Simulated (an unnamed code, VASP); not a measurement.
# Ba2SO: VASP beside the unnamed code

POSCAR

```
Ba2SO
1.0
    4.2930151437      0.0000000000      0.0000000000
    0.0000000000      4.2930151437      0.0000000000
    0.0000000000      0.0000000000      6.0775336384
O Ba S
1 2 1
Direct
    0.0000000000      0.0000000000      0.0000000000
    0.0000000000      0.0000000000      0.5000000000
    0.5000000000      0.5000000000      0.0000000000
    0.5000000000      0.5000000000      0.5000000000
```

Contents of INCAR.step1:

```
PREC = Accurate ; ENCUT = 520
EDIFF = 1E-5 ; ISMEAR = 0
SIGMA = 0.01 ; LREAL = False
LASPH = True ; NELM = 100
ALGO = Normal ; ISIF = 2
LWAVE = True ; LCHARG = False
GGA = PE ; NBANDS = 24
KPAR = 2
```

File INCAR.step2:

```
PREC = Accurate ; ENCUT = 520
EDIFF = 1E-7 ; ISMEAR = 0
SIGMA = 0.01 ; LREAL = False
LASPH = True ; NELM = 100
ALGO = Normal ; ISIF = 2
LWAVE = False ; LCHARG = False
GGA = PE ; LHFCALC = True
AEXX = 0.25 ; PRECFOCK = Normal
ISTART = 1 ; NBANDS = 24
KPAR = 2
```

KPOINTS

```
regular mesh
0
Gamma
  4 4 4
```

Input for the unnamed code:

```yaml
crystal:
  lattice:
    - [4.2930151437, 0.0, 0.0]
    - [0.0, 4.2930151437, 0.0]
    - [0.0, 0.0, 6.0775336384]
  atoms:
    - { symbol: O, position: [0.0, 0.0, 0.0] }
    - { symbol: Ba, position: [0.0, 0.0, 0.5] }
    - { symbol: S, position: [0.5, 0.5, 0.5] }
    - { symbol: Ba, position: [0.5, 0.5, 0.0] }
kpoints:
  mp_grid: { grid: [4, 4, 4] }
  band_path:
    path:
      - [0.0, 0.0, 0.0]
      - [0.0, 0.5, 0.0]
      - [0.5, 0.5, 0.0]
      - [0.0, 0.0, 0.5]
      - [0.0, 0.5, 0.5]
      - [0.5, 0.5, 0.5]
    npoints: 1
hamiltonian:
  xc: pbe0
scf:
  occupations: { method: fixed }
  n_extra_bands: 5
output:
  forces: true
  stress: true
  eigenvalues: true
```

Alike in both runs: task single point; functional PBE0; k mesh 4 × 4 × 4; no spin polarisation.

```csv
,VASP,unnamed code
version,VASP 6.6.1,unnamed code
potentials or method,"VASP PAW PBE potentials, release 64 (O, Ba_sv, S)","plane waves, PAW"
plane-wave cutoff (eV),520,420
occupations,"gaussian, width 0.01 eV",fixed
valence electrons in the cell,32,32
```

The unnamed code gave:

| Quantity | Value |
| --- | --- |
| gap on the k mesh at the Fermi level (eV) | 3.48 |
| pressure (GPa) | -0.4 |

Question: Estimate VASP's values.

Answer: gap on the k mesh at the Fermi level (eV): 3.42; pressure (GPa): 0.3.

The unnamed code's warnings: stress exchange threshold loose, stress scf threshold loose.

Spin-orbit coupling is off throughout.
